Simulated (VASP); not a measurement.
# NaTmI4 (P4/mmm) in VASP: relaxation of cell and atoms with PBE

Aim: the relaxation of cell and atoms of NaTmI4 with PBE.

Everything below comes from runs of VASP 6.6.1. Logs are shortened: lines on timing, memory, paths and dates and some standing lists are left out, and cuts for length are marked.

## 1. The cell of the first run

Symmetry: P4/mmm, No. 123, tetragonal system. Conventional cell: a = 3.749 Å, b = 3.749 Å, c = 16.287 Å, α = 90.00°, β = 90.00°, γ = 90.00°. Na (site symmetry 4/mmm) has 8 I at 3.35 Å and 4 Na at 3.75 Å within 4.4 Å. Tm (site symmetry 4/mmm) has 8 I at 3.22 Å and 4 Tm at 3.75 Å within 4.2 Å. I (site symmetry 4mm) has 4 Na at 3.35 Å and 6 I at 3.75 to 4.27 Å within 4.4 Å. I (site symmetry 4mm) has 4 Tm at 3.22 Å and 6 I at 3.64 to 4.27 Å within 4.3 Å.

The cell was generated, and may not be a known phase.

## 2. Relaxation of cell and atoms, PBE

INCAR

```
  ALGO = Normal
  EDIFF = 1E-7
  EDIFFG = -0.01
  ENCUT = 500
  GGA = PE
  GGA_COMPAT = False
  IBRION = 2
  ISIF = 3
  ISMEAR = 0
  LASPH = True
  LCHARG = False
  LMAXMIX = 6
  LREAL = False
  LWAVE = False
  NELM = 200
  NELMIN = 4
  NSW = 100
  PREC = Accurate
  SIGMA = 0.1
```

KPOINTS

```
k-points
0
Gamma
  10 10 4
```

POSCAR

```
NaTmI4
1.0
    3.7490593995      0.0000000000      0.0000000000
    0.0000000000      3.7490593995      0.0000000000
    0.0000000000      0.0000000000     16.2866140209
Na Tm I
1 1 4
Direct
    0.0000000000      0.0000000000      0.5000000000
    0.0000000000      0.0000000000      0.0000000000
    0.5000000000      0.5000000000      0.3737524253
    0.5000000000      0.5000000000      0.8882493778
    0.5000000000      0.5000000000      0.1117506222
    0.5000000000      0.5000000000      0.6262475747
```

Potentials or basis: VASP PAW PBE potentials, release 64 (Na_pv, Tm_3, I), 4f in core.

On the command line:

```bash
$ cat potpaw_PBE.64/Na_pv/POTCAR potpaw_PBE.64/Tm_3/POTCAR potpaw_PBE.64/I/POTCAR > POTCAR
$ mpirun -np 1 vasp_std > vasp.out
```

OUTCAR:

```text
EDIFF = 1E-7
   EDIFFG = -0.01
   ENCUT = 500
   GGA = PE
   IBRION = 2
   ISIF = 3
   ISMEAR = 0
   LASPH = True
   LREAL = False
   NELM = 200
   NELMIN = 4
   NSW = 100
   PREC = Accurate

 ion  position               nearest neighbor table
   1  0.000  0.000  0.500-
   2  0.000  0.000  0.000-   4 3.22   5 3.22   4 3.22   5 3.22   4 3.22   5 3.22   4 3.22   5 3.22

   3  0.500  0.500  0.374-
   4  0.500  0.500  0.888-   2 3.22   2 3.22   2 3.22   2 3.22
   5  0.500  0.500  0.112-   2 3.22   2 3.22   2 3.22   2 3.22
   6  0.500  0.500  0.626-

  LATTYP: Found a simple tetragonal cell.
 ALAT       =     3.7490593995
 C/A-ratio  =     4.3441867107

  Lattice vectors:

 A1 = (   3.7490593995,   0.0000000000,   0.0000000000)
 A2 = (   0.0000000000,   3.7490593995,   0.0000000000)
 A3 = (   0.0000000000,   0.0000000000,  16.2866140209)

Analysis of symmetry for initial positions (statically):
=====================================================================
 Subroutine PRICEL returns:
 Original cell was already a primitive cell.

 Routine SETGRP: Setting up the symmetry group for a
 simple tetragonal supercell.

 Subroutine GETGRP returns: Found 16 space group operations
 (whereof 16 operations were pure point group operations)
 out of a pool of 16 trial point group operations.

The static configuration has the point symmetry D_4h.

Analysis of symmetry for dynamics (positions and initial velocities):
=====================================================================
 Subroutine PRICEL returns:
 Original cell was already a primitive cell.

 Routine SETGRP: Setting up the symmetry group for a
 simple tetragonal supercell.

 Subroutine GETGRP returns: Found 16 space group operations
 (whereof 16 operations were pure point group operations)
 out of a pool of 16 trial point group operations.

The dynamic configuration has the point symmetry D_4h.

 Subroutine INISYM returns: Found 16 space group operations
 (whereof 16 operations are pure point group operations),
 and found     1 'primitive' translations

----------------------------------------------------------------------------------------

                                     Primitive cell

  volume of cell :     228.9156

  direct lattice vectors                    reciprocal lattice vectors
     3.749059400  0.000000000  0.000000000     0.266733571  0.000000000  0.000000000
[... 103 lines left out ...]
   TEBEG  =    0.0;   TEEND  =   0.0 temperature during run
   PSTRESS=    0.0 pullay stress
   NELECT =      44.0000    total number of electrons
   NUPDOWN=      -1.0000    fix difference up-down
   EMIN   =  10.00;   EMAX   =-10.00  energy-range for DOS
   EFERMI =   0.00;   METHOD = LEGACY
   ISMEAR =     0;   SIGMA  =   0.10  broadening in eV -4-tet -1-fermi 0-gaus
   EFERMI_NEDOS =   21; number of points for ismear=-14 and -15
   IALGO  =     38    algorithm
   IMIX   =      4    mixing-type and parameters
     AMIX     =   0.40;   BMIX     =  1.00
     AMIX_MAG =   1.60;   BMIX_MAG =  1.00
  volume/ion in A,a.u.               =      38.15       257.47
  Fermi-wavevector in a.u.,A,eV,Ry     =   0.944787  1.785389 12.144866  0.892622
  Thomas-Fermi vector in A             =   2.072626
   LORBIT       =      0    0 simple, 1 ext, 2 COOP (PROOUT), +10 PAW based schemes
   GGA     = PE    functional components
   LHFCALC =     F    Hartree Fock is set to
   AEXX    =    0.0000 exact exchange contribution
   IVDW    =     0    specifies the selected vdW correction
   LEPSILON=     F    determine dielectric tensor
   LRPA    =     F    only Hartree local field effects (RPA)
 conjugate gradient relaxation of ions
 non-spin polarized calculation
 Gauss-broadening in eV      SIGMA  =   0.10
  energy-cutoff  :      500.00
  volume of cell :      228.92
 maximum number of plane-waves:      5852
 NGX is ok and might be reduce to    28
   NGX = 13   NGY = 13   NGZ = 59

--------------------------------------- Ionic step        1  -------------------------------------------

 number of electron      43.9999987 magnetization

 Free energy of the ion-electron system (eV)
  ---------------------------------------------------
  ext. energy  EPLUGINS =         0.00000000
  ---------------------------------------------------
  free energy    TOTEN  =       -17.02432395 eV

  energy without entropy =      -17.00053494  energy(sigma->0) =      -17.01242945

------------------------ aborting loop because EDIFF is reached ----------------------------------------

  FORCE on cell =-STRESS in cart. coord.  units (eV):
  Direction    XX          YY          ZZ          XY          YZ          ZX
  --------------------------------------------------------------------------------------
  -------------------------------------------------------------------------------------
  Total        0.2266669      0.2266669      0.5436089      0.0000000      0.0000000     -0.0000000
  in kB        1.5864382      1.5864382      3.8047115      0.0000000      0.0000000     -0.0000000
  external PRESSURE =       2.3258626 kB  Pullay stress =       0.0000000 kB
[... 107 lines left out ...]
--------------------------------------- Ionic step        4  -------------------------------------------

 number of electron      43.9999991 magnetization

 Free energy of the ion-electron system (eV)
  ---------------------------------------------------
  ext. energy  EPLUGINS =         0.00000000
  ---------------------------------------------------
  free energy    TOTEN  =       -17.02654830 eV

  energy without entropy =      -17.00245404  energy(sigma->0) =      -17.01450117

 E-fermi :   2.9246     XC(G=0):  -7.9142

 val. band max:        2.8432656928   @ k =   0.1000   0.0000   0.0000
 cond. band min:       2.9401506434   @ k =   0.0000   0.0000   0.0000
 fundamental gap:      0.0968849506
 Fermi energy:         2.9246243814

 k-point     1 :       0.0000    0.0000    0.0000
  band No.  band energies     occupation
      1     -23.9632      2.00000
      2     -23.6982      2.00000
      3     -23.6982      2.00000
      4     -20.5101      2.00000
      5     -20.5101      2.00000
      6     -20.5016      2.00000
[... 685 lines left out ...]
     25       5.3714      0.00000
     26       5.4748      0.00000

 [... further k-points ...]

------------------------ aborting loop because EDIFF is reached ----------------------------------------

  FORCE on cell =-STRESS in cart. coord.  units (eV):
  Direction    XX          YY          ZZ          XY          YZ          ZX
  --------------------------------------------------------------------------------------
  -------------------------------------------------------------------------------------
  Total       -0.0177193     -0.0177193      0.0288465      0.0000000      0.0000000     -0.0000000
  in kB       -0.1230290     -0.1230290      0.2002874      0.0000000      0.0000000     -0.0000000
  external PRESSURE =      -0.0152569 kB  Pullay stress =       0.0000000 kB
[... 21 lines left out ...]
  FREE ENERGIE OF THE ION-ELECTRON SYSTEM (eV)
  ---------------------------------------------------
  free  energy   TOTEN  =       -17.0265483015 eV

  energy  without entropy=      -17.0024540353  energy(sigma->0) =      -17.01450117

 reached required accuracy - stopping structural energy minimisation
```

OSZICAR:

```text
N       E                     dE             d eps       ncg     rms          rms(c)
DAV:   1     0.379388262974E+03    0.37939E+03   -0.17700E+04  3428   0.142E+03
DAV:   2     0.331574987266E+02   -0.34623E+03   -0.34048E+03  4058   0.396E+02
[... 40 lines left out ...]
       N       E                     dE             d eps       ncg     rms          rms(c)
DAV:   1    -0.170267881911E+02   -0.29491E-03   -0.57294E-03  3714   0.442E-01    0.930E-02
DAV:   2    -0.170276292348E+02   -0.84104E-03   -0.14075E-03  4748   0.183E-01    0.161E-01
DAV:   3    -0.170265772038E+02    0.10520E-02   -0.82979E-04  4314   0.107E-01    0.300E-02
DAV:   4    -0.170265526238E+02    0.24580E-04   -0.57768E-05  3928   0.393E-02    0.142E-02
DAV:   5    -0.170265482798E+02    0.43440E-05   -0.10619E-05  4716   0.177E-02    0.709E-03
DAV:   6    -0.170265483015E+02   -0.21737E-07   -0.81108E-07  4666   0.511E-03
   4 F= -.17026548E+02 E0= -.17014501E+02  d E =-.550234E-04
```

CONTCAR:

```text
NaTmI4
   1.00000000000000
     3.7545513158947315   -0.0000000000000000   -0.0000000000000000
     0.0000000000000000    3.7545513158947315   -0.0000000000000000
     0.0000000000000000    0.0000000000000000   16.3694256486150884
  Na              Tm              I
     1     1     4
Direct
     0.0000000000000000    0.0000000000000000    0.5000000000000000
     0.0000000000000000    0.0000000000000000    0.0000000000000000
     0.5000000000000000    0.5000000000000000    0.3737147366766415
     0.5000000000000000    0.5000000000000000    0.8879228485006457
     0.5000000000000000    0.5000000000000000    0.1120771514993542
     0.5000000000000000    0.5000000000000000    0.6262852633233585

  0.00000000E+00  0.00000000E+00  0.00000000E+00
  0.00000000E+00  0.00000000E+00  0.00000000E+00
  0.00000000E+00  0.00000000E+00  0.00000000E+00
  0.00000000E+00  0.00000000E+00  0.00000000E+00
  0.00000000E+00  0.00000000E+00  0.00000000E+00
  0.00000000E+00  0.00000000E+00  0.00000000E+00
```

Run time: 16 min. Hardware: 1 thread of Intel Xeon Platinum 8259CL at 2.50GHz (Skylake/Cascade Lake), shared host; peak memory 0.56 GiB.

What came out:

- Free energy: -17.0265 eV
- Relaxed volume: 38.46 Å³/atom
- Relaxed cell: a = 3.755 Å, b = 3.755 Å, c = 16.369 Å, α = 90.00°, β = 90.00°, γ = 90.00°
- Space group after relaxing (to 0.1 Å): P4/mmm (No. 123)
- Energy gained by relaxing: 0.4 meV/atom
- Ionic steps: 4
- Pressure after relaxing: 0.0 GPa
- Largest force after relaxing: 0.005 eV/Å
- Band gap on the k mesh: zero (bands 22 and 23 overlap by 0.64 eV)

Forces on the atoms (eV/Å):
```
Na   0.000  0.000  0.000
Tm   0.000  0.000  0.000
I    0.000  0.000  0.005
I    0.000  0.000  0.002
I    0.000  0.000 -0.002
I    0.000  0.000 -0.005
```

Step by step:
```
step  energy change (eV)  largest force (eV/Å)  pressure (GPa)  volume (Å³)
   1              0.0000                0.0990            0.23       228.92
   2             -0.0022                0.0085            0.00       230.75
   3             -0.0022                0.0051           -0.02       230.86
   4             -0.0022                0.0054            0.00       230.75
```

Final structure:
```cif
data_structure
_symmetry_space_group_name_H-M 'P 1'
_symmetry_Int_Tables_number 1
_cell_length_a 3.7546
_cell_length_b 3.7546
_cell_length_c 16.3694
_cell_angle_alpha 90.000
_cell_angle_beta 90.000
_cell_angle_gamma 90.000
_cell_volume 230.75
loop_
_atom_site_label
_atom_site_type_symbol
_atom_site_fract_x
_atom_site_fract_y
_atom_site_fract_z
_atom_site_occupancy
Na1 Na 0.00000 0.00000 0.50000 1
Tm1 Tm 0.00000 0.00000 0.00000 1
I1 I 0.50000 0.50000 0.37371 1
I2 I 0.50000 0.50000 0.88792 1
I3 I 0.50000 0.50000 0.11208 1
I4 I 0.50000 0.50000 0.62629 1
```

Caveat: spin-orbit coupling is left out, which moves the levels of the heavy elements; the 4f electrons are frozen in the core, so they carry no moment and show no levels; the run has no spin polarisation. Spin polarisation is off, so any magnetic state and its effect on volume and gap are missing.

The gap in the log of VASP goes by the Fermi energy; the results here count the filled bands.